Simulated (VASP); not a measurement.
# RbSrCl3 (Pm-3m) in VASP: single point with LDA

Aim: the single point of RbSrCl3 with LDA.

Everything below comes from runs of VASP 6.6.1. Logs are shortened: lines on timing, memory, paths and dates and some standing lists are left out, and cuts for length are marked.

**1. The cell of the first run**

It takes space group Pm-3m (No. 221, cubic). The conventional cell has a = 5.696 Å, b = 5.696 Å, c = 5.696 Å, α = 90.00°, β = 90.00°, γ = 90.00°. Rb (site symmetry m-3m) has 12 Cl at 4.03 Å and 8 Sr at 4.93 Å within 5.3 Å. Sr (site symmetry m-3m) has 6 Cl at 2.85 Å within 3.8 Å. Cl (site symmetry 4/mmm) has 2 Sr at 2.85 Å within 3.8 Å.

**2. Single point, LDA**

INCAR

```
SYSTEM = RbSrCl3
PREC = Accurate
ENCUT = 500
EDIFF = 1E-6
ISMEAR = 0
SIGMA = 0.1
LREAL = .FALSE.
LASPH = .TRUE.
NELM = 120
ALGO = Normal
ISIF = 2
LWAVE = .FALSE.
LCHARG = .FALSE.
GGA = CA
NBANDS = 28
GGA_COMPAT = .FALSE.
```

KPOINTS

```
regular mesh
0
G
  4 4 4
  0 0 0
```

POSCAR

```
RbSrCl3
1.0
    5.6963040000      0.0000000000      0.0000000000
    0.0000000000      5.6963040000      0.0000000000
    0.0000000000      0.0000000000      5.6963040000
Rb Sr Cl
1 1 3
Direct
    0.5000000000      0.5000000000      0.5000000000
    0.0000000000      0.0000000000      0.0000000000
    0.5000000000      0.0000000000      0.0000000000
    0.0000000000      0.5000000000      0.0000000000
    0.0000000000      0.0000000000      0.5000000000
```

Potentials or basis: VASP PAW LDA potentials, release 64 (Rb_sv, Sr_sv, Cl).

Started as:

```bash
$ cat potpaw_LDA.64/Rb_sv/POTCAR potpaw_LDA.64/Sr_sv/POTCAR potpaw_LDA.64/Cl/POTCAR > POTCAR
$ mpirun -np 1 vasp_std > vasp.out
```

OUTCAR:

```text
SYSTEM = RbSrCl3
   PREC = Accurate
   ENCUT = 500
   EDIFF = 1E-6
   ISMEAR = 0
   LREAL = .FALSE.
   LASPH = .TRUE.
   NELM = 120
   ISIF = 2
   GGA = CA

 ion  position               nearest neighbor table
   1  0.500  0.500  0.500-   3 4.03   4 4.03   5 4.03   3 4.03   4 4.03   3 4.03   5 4.03   3 4.03
                             4 4.03   5 4.03   4 4.03   5 4.03   2 4.93   2 4.93   2 4.93   2 4.93
   2  0.000  0.000  0.000-   3 2.85   4 2.85   5 2.85   5 2.85   4 2.85   3 2.85   1 4.93   1 4.93
                             1 4.93   1 4.93   1 4.93   1 4.93   1 4.93   1 4.93
   3  0.500  0.000  0.000-   2 2.85   2 2.85   1 4.03   1 4.03   1 4.03   1 4.03
   4  0.000  0.500  0.000-   2 2.85   2 2.85   1 4.03   1 4.03   1 4.03   1 4.03
   5  0.000  0.000  0.500-   2 2.85   2 2.85   1 4.03   1 4.03   1 4.03   1 4.03

  LATTYP: Found a simple cubic cell.
 ALAT       =     5.6963040000

  Lattice vectors:

 A1 = (   5.6963040000,   0.0000000000,   0.0000000000)
 A2 = (   0.0000000000,   5.6963040000,   0.0000000000)
 A3 = (   0.0000000000,   0.0000000000,   5.6963040000)

Analysis of symmetry for initial positions (statically):
=====================================================================
 Subroutine PRICEL returns:
 Original cell was already a primitive cell.

 Routine SETGRP: Setting up the symmetry group for a
 simple cubic supercell.

 Subroutine GETGRP returns: Found 48 space group operations
 (whereof 48 operations were pure point group operations)
 out of a pool of 48 trial point group operations.

The static configuration has the point symmetry O_h .

Analysis of symmetry for dynamics (positions and initial velocities):
=====================================================================
 Subroutine PRICEL returns:
 Original cell was already a primitive cell.

 Routine SETGRP: Setting up the symmetry group for a
 simple cubic supercell.

 Subroutine GETGRP returns: Found 48 space group operations
 (whereof 48 operations were pure point group operations)
 out of a pool of 48 trial point group operations.

The dynamic configuration has the point symmetry O_h .

 Subroutine INISYM returns: Found 48 space group operations
 (whereof 48 operations are pure point group operations),
 and found     1 'primitive' translations

----------------------------------------------------------------------------------------

                                     Primitive cell

  volume of cell :     184.8330

  direct lattice vectors                    reciprocal lattice vectors
     5.696304000  0.000000000  0.000000000     0.175552428  0.000000000  0.000000000
     0.000000000  5.696304000  0.000000000     0.000000000  0.175552428  0.000000000
     0.000000000  0.000000000  5.696304000     0.000000000  0.000000000  0.175552428

  length of vectors
     5.696304000  5.696304000  5.696304000     0.175552428  0.175552428  0.175552428

  position of ions in fractional coordinates (direct lattice)
     0.500000000  0.500000000  0.500000000
     0.000000000  0.000000000  0.000000000
     0.500000000  0.000000000  0.000000000
     0.000000000  0.500000000  0.000000000
     0.000000000  0.000000000  0.500000000

  ion indices of the primitive-cell ions
   primitive index   ion index
                 1           1
                 2           2
                 3           3
                 4           4
                 5           5

----------------------------------------------------------------------------------------

 KPOINTS: regular mesh

Automatic generation of k-mesh.
 Grid dimensions read from file:
 generate k-points for:    4    4    4

 Generating k-lattice:

  Cartesian coordinates                     Fractional coordinates (reciprocal lattice)
     0.043888107  0.000000000  0.000000000     0.250000000  0.000000000  0.000000000
     0.000000000  0.043888107  0.000000000     0.000000000  0.250000000  0.000000000
     0.000000000  0.000000000  0.043888107     0.000000000  0.000000000  0.250000000

  Length of vectors
     0.043888107  0.043888107  0.043888107

  Shift w.r.t. Gamma in fractional coordinates (k-lattice)
     0.000000000  0.000000000  0.000000000

 Subroutine IBZKPT returns following result:
 ===========================================

 Found     10 irreducible k-points:

 Following reciprocal coordinates:
            Coordinates               Weight
  0.000000  0.000000  0.000000      1.000000
  0.250000  0.000000  0.000000      6.000000
  0.500000  0.000000  0.000000      3.000000
  0.250000  0.250000  0.000000     12.000000
  0.500000  0.250000  0.000000     12.000000
  0.500000  0.500000  0.000000      3.000000
  0.250000  0.250000  0.250000      8.000000
  0.500000  0.250000  0.250000     12.000000
  0.500000  0.500000  0.250000      6.000000
  0.500000  0.500000  0.500000      1.000000
   k-points           NKPTS =     10   k-points in BZ     NKDIM =     10   number of bands    NBANDS=     28
   number of dos      NEDOS =    301   number of ions     NIONS =      5
   total plane-waves  NPLWV =  74088
   dimension x,y,z NGX =    42 NGY =   42 NGZ =   42
   dimension x,y,z NGXF=    84 NGYF=   84 NGZF=   84
   ions per type =               1   1   3
   NGX,Y,Z   is equivalent  to a cutoff of  12.26, 12.26, 12.26 a.u.
   NGXF,Y,Z  is equivalent  to a cutoff of  24.52, 24.52, 24.52 a.u.
 SYSTEM =  RbSrCl3
   PREC   = accura    normal or accurate (medium, high low for compatibility)
   ISTART =      0    job   : 0-new  1-cont  2-samecut
   ICHARG =      2    charge: 1-file 2-atom 10-const
   ISPIN  =      1    spin polarized calculation?
   LNONCOLLINEAR =      F non collinear calculations
   LSORBIT =      F    spin-orbit coupling
   LASPH  =      T    aspherical Exc in radial PAW
   ENCUT  =  500.0 eV  36.75 Ry    6.06 a.u.  10.39 10.39 10.39*2*pi/ulx,y,z
   NELM   =    120;   NELMIN=  2; NELMDL= -5     # of ELM steps
   EDIFF  = 0.1E-05   stopping-criterion for ELM
   LREAL  =      F    real-space projection
   EDIFFG = 0.1E-04   stopping-criterion for IOM
   NSW    =      0    number of steps for IOM
   IBRION =     -1    ionic relax: 0-MD 1-quasi-New 2-CG
   NFREE  =      0    steps in history (QN), initial steepest desc. (CG)
   ISIF   =      2    stress and relaxation
   ISYM   =      2    0-nonsym 1-usesym 2-fastsym
   POTIM  = 0.5000    time-step for ionic-motion
   TEBEG  =    0.0;   TEEND  =   0.0 temperature during run
   PSTRESS=    0.0 pullay stress
   NELECT =      40.0000    total number of electrons
   NUPDOWN=      -1.0000    fix difference up-down
   EMIN   =  10.00;   EMAX   =-10.00  energy-range for DOS
   EFERMI =   0.00;   METHOD = LEGACY
   ISMEAR =     0;   SIGMA  =   0.10  broadening in eV -4-tet -1-fermi 0-gaus
   EFERMI_NEDOS =   21; number of points for ismear=-14 and -15
   IALGO  =     38    algorithm
   IMIX   =      4    mixing-type and parameters
     AMIX     =   0.40;   BMIX     =  1.00
     AMIX_MAG =   1.60;   BMIX_MAG =  1.00
  volume/ion in A,a.u.               =      36.97       249.46
  Fermi-wavevector in a.u.,A,eV,Ry     =   0.982883  1.857379 13.144021  0.966058
  Thomas-Fermi vector in A             =   2.113999
   LORBIT       =      0    0 simple, 1 ext, 2 COOP (PROOUT), +10 PAW based schemes
   GGA     = CA    functional components
   LHFCALC =     F    Hartree Fock is set to
   AEXX    =    0.0000 exact exchange contribution
   IVDW    =     0    specifies the selected vdW correction
   LEPSILON=     F    determine dielectric tensor
   LRPA    =     F    only Hartree local field effects (RPA)
 non-spin polarized calculation
 Gauss-broadening in eV      SIGMA  =   0.10
  energy-cutoff  :      500.00
  volume of cell :      184.83
 maximum number of plane-waves:      4713
 NGX is ok and might be reduce to    42

 number of electron      39.9999994 magnetization

 Free energy of the ion-electron system (eV)
  ---------------------------------------------------
  ext. energy  EPLUGINS =         0.00000000
  ---------------------------------------------------
  free energy    TOTEN  =       -20.70579392 eV

  energy without entropy =      -20.70579392  energy(sigma->0) =      -20.70579392

 E-fermi :  -1.4215     XC(G=0):  -7.6878

 val. band max:       -1.8946199491   @ k =   0.5000   0.5000   0.5000
 cond. band min:       2.3284953386   @ k =   0.0000   0.0000   0.0000
 fundamental gap:      4.2231152877
 Fermi energy:        -1.4215121473

 k-point     1 :       0.0000    0.0000    0.0000
  band No.  band energies     occupation
      1     -33.9745      2.00000
      2     -26.7005      2.00000
      3     -16.1939      2.00000
      4     -16.1939      2.00000
      5     -16.1939      2.00000
      6     -14.3283      2.00000
[... 20 lines left out ...]
     27       5.9567      0.00000
     28       5.9621      0.00000

 k-point     2 :       0.2500    0.0000    0.0000
  band No.  band energies     occupation
      1     -33.9742      2.00000
      2     -26.7004      2.00000
      3     -16.3245      2.00000
      4     -16.1933      2.00000
      5     -16.1933      2.00000
      6     -14.2793      2.00000
[... 20 lines left out ...]
     27       5.9587      0.00000
     28       5.9821      0.00000

 k-point     3 :       0.5000    0.0000    0.0000
  band No.  band energies     occupation
      1     -33.9740      2.00000
      2     -26.7003      2.00000
      3     -16.4357      2.00000
      4     -16.1927      2.00000
      5     -16.1927      2.00000
      6     -14.2681      2.00000
[... 20 lines left out ...]
     27       5.9283      0.00000
     28       6.3332      0.00000

 k-point     4 :       0.2500    0.2500    0.0000
  band No.  band energies     occupation
      1     -33.9740      2.00000
      2     -26.7003      2.00000
      3     -16.3251      2.00000
      4     -16.3226      2.00000
      5     -16.1927      2.00000
      6     -14.2185      2.00000
[... 20 lines left out ...]
     27       5.9354      0.00000
     28       6.4813      0.00000

 k-point     5 :       0.5000    0.2500    0.0000
  band No.  band energies     occupation
      1     -33.9738      2.00000
      2     -26.7002      2.00000
      3     -16.4350      2.00000
      4     -16.3233      2.00000
      5     -16.1921      2.00000
      6     -14.2069      2.00000
[... 20 lines left out ...]
     27       5.9624      0.00000
     28       6.4611      0.00000

 k-point     6 :       0.5000    0.5000    0.0000
  band No.  band energies     occupation
      1     -33.9736      2.00000
      2     -26.7001      2.00000
      3     -16.4344      2.00000
      4     -16.4344      2.00000
      5     -16.1915      2.00000
      6     -14.1947      2.00000
[... 20 lines left out ...]
     27       6.2275      0.00000
     28       6.3737      0.00000

 k-point     7 :       0.2500    0.2500    0.2500
  band No.  band energies     occupation
      1     -33.9738      2.00000
      2     -26.7002      2.00000
      3     -16.3258      2.00000
      4     -16.3219      2.00000
      5     -16.3219      2.00000
      6     -14.0400      2.00000
[... 20 lines left out ...]
     27       6.3664      0.00000
     28       6.6435      0.00000

 k-point     8 :       0.5000    0.2500    0.2500
  band No.  band energies     occupation
      1     -33.9736      2.00000
      2     -26.7001      2.00000
      3     -16.4343      2.00000
      4     -16.3238      2.00000
      5     -16.3211      2.00000
      6     -14.0064      2.00000
[... 20 lines left out ...]
     27       6.1666      0.00000
     28       6.3482      0.00000

 k-point     9 :       0.5000    0.5000    0.2500
  band No.  band energies     occupation
      1     -33.9734      2.00000
      2     -26.7000      2.00000
      3     -16.4335      2.00000
      4     -16.4335      2.00000
      5     -16.3217      2.00000
      6     -13.9696      2.00000
[... 20 lines left out ...]
     27       6.2977      0.00000
     28       6.5686      0.00000

 k-point    10 :       0.5000    0.5000    0.5000
  band No.  band energies     occupation
      1     -33.9731      2.00000
      2     -26.6999      2.00000
      3     -16.4326      2.00000
      4     -16.4326      2.00000
      5     -16.4326      2.00000
      6     -13.7595      2.00000
[... 20 lines left out ...]
     27       6.2137      0.00000
     28       7.4294      0.00000

------------------------ aborting loop because EDIFF is reached ----------------------------------------

  FORCE on cell =-STRESS in cart. coord.  units (eV):
  Direction    XX          YY          ZZ          XY          YZ          ZX
  --------------------------------------------------------------------------------------
  -------------------------------------------------------------------------------------
  Total       -2.5800073     -2.5800073     -2.5800073     -0.0000000      0.0000000      0.0000000
  in kB      -22.3641318    -22.3641318    -22.3641318     -0.0000000      0.0000000      0.0000000
  external PRESSURE =     -22.3641318 kB  Pullay stress =       0.0000000 kB

 VOLUME and BASIS-vectors are now :
 -----------------------------------------------------------------------------
  energy-cutoff  :      500.00
  volume of cell :      184.83
      direct lattice vectors                 reciprocal lattice vectors
     5.696304000  0.000000000  0.000000000     0.175552428  0.000000000  0.000000000
     0.000000000  5.696304000  0.000000000     0.000000000  0.175552428  0.000000000
     0.000000000  0.000000000  5.696304000     0.000000000  0.000000000  0.175552428

 POSITION                                       TOTAL-FORCE (eV/Angst)
 -----------------------------------------------------------------------------------
      2.84815      2.84815      2.84815         0.000000      0.000000      0.000000
      0.00000      0.00000      0.00000         0.000000      0.000000      0.000000
      2.84815      0.00000      0.00000         0.000000      0.000000      0.000000
      0.00000      2.84815      0.00000         0.000000      0.000000      0.000000
      0.00000      0.00000      2.84815         0.000000      0.000000      0.000000
 -----------------------------------------------------------------------------------
    total drift:                                0.000000      0.000000     -0.000000

  FREE ENERGIE OF THE ION-ELECTRON SYSTEM (eV)
  ---------------------------------------------------
  free  energy   TOTEN  =       -20.7057939250 eV

  energy  without entropy=      -20.7057939250  energy(sigma->0) =      -20.70579392
```

Run time: 56 s. Hardware: 1 thread of Intel Xeon Platinum 8259CL at 2.50GHz (Skylake/Cascade Lake), shared host; peak memory 0.23 GiB.

Results:

| Property | Result |
| --- | --- |
| Free energy | -20.7058 eV |
| Pressure | -2.2 GPa |
| Band gap on the k mesh | 4.22 eV (least direct gap 4.44 eV) |

Levels at points of the mesh, in eV from the valence-band top:
| k point | band 18 | band 19 | band 20 | band 21 | band 22 | band 23 |
| --- | --- | --- | --- | --- | --- | --- |
| (0.00, 0.00, 0.00) | -0.22 | -0.22 | -0.22 | 4.22 | 5.76 | 5.76 |
| (0.50, 0.00, 0.00) | -0.51 | -0.29 | -0.29 | 5.86 | 6.01 | 6.15 |
| (0.50, 0.50, 0.00) | -0.61 | -0.61 | -0.01 | 6.69 | 6.98 | 6.98 |
| (0.50, 0.50, 0.50) | 0.00 | 0.00 | 0.00 | 6.03 | 6.85 | 6.85 |

A k mesh can miss the band edges.
